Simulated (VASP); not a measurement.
**Cr: single point with PBE**

Crystal: Cr.

```xyz
1
Lattice="-1.4238 1.4238 1.4238 1.4238 -1.4238 1.4238 1.4238 1.4238 -1.4238" Properties=species:S:1:pos:R:3 pbc="T T T"
Cr    0.0000    0.0000    0.0000
```

```yaml
Program: VASP 6.6.1
Task: single point
Functional: PBE
Potentials_or_basis: VASP PAW PBE potentials, release 64 (Cr_pv)
Cutoff: 520 eV
k_mesh: 20 × 20 × 20
Occupations: gaussian, width 0.05 eV
Spin: no spin polarisation
```

The pressure is -0.3 GPa and the band gap on the k mesh is zero (bands 6 and 7 overlap by 3.36 eV).

Levels at points of the mesh, in eV from the Fermi level:
```csv
k point,band 3,band 4,band 5,band 6,band 7,band 8,band 9,band 10
"(0.00, 0.00, 0.00)",-42.74,-7.88,-0.93,-0.93,-0.93,1.13,1.13,7.09
"(0.50, 0.00, 0.00)",-42.75,-4.45,-2.48,1.10,1.12,1.47,2.82,7.08
"(0.50, 0.50, 0.50)",-43.37,-4.33,-4.33,2.43,2.43,2.43,7.09,10.60
```

It took 20 s on 1 thread of AMD EPYC 7R13 Processor (Zen 3) (shared host), peak memory 0.11 GiB.

Caveat: an empty level that is flat over the whole mesh can mark a ghost state of the potentials, or a narrow d or f band; the run has no spin polarisation. Spin polarisation is off, so any magnetic state and its effect on volume and gap are missing.
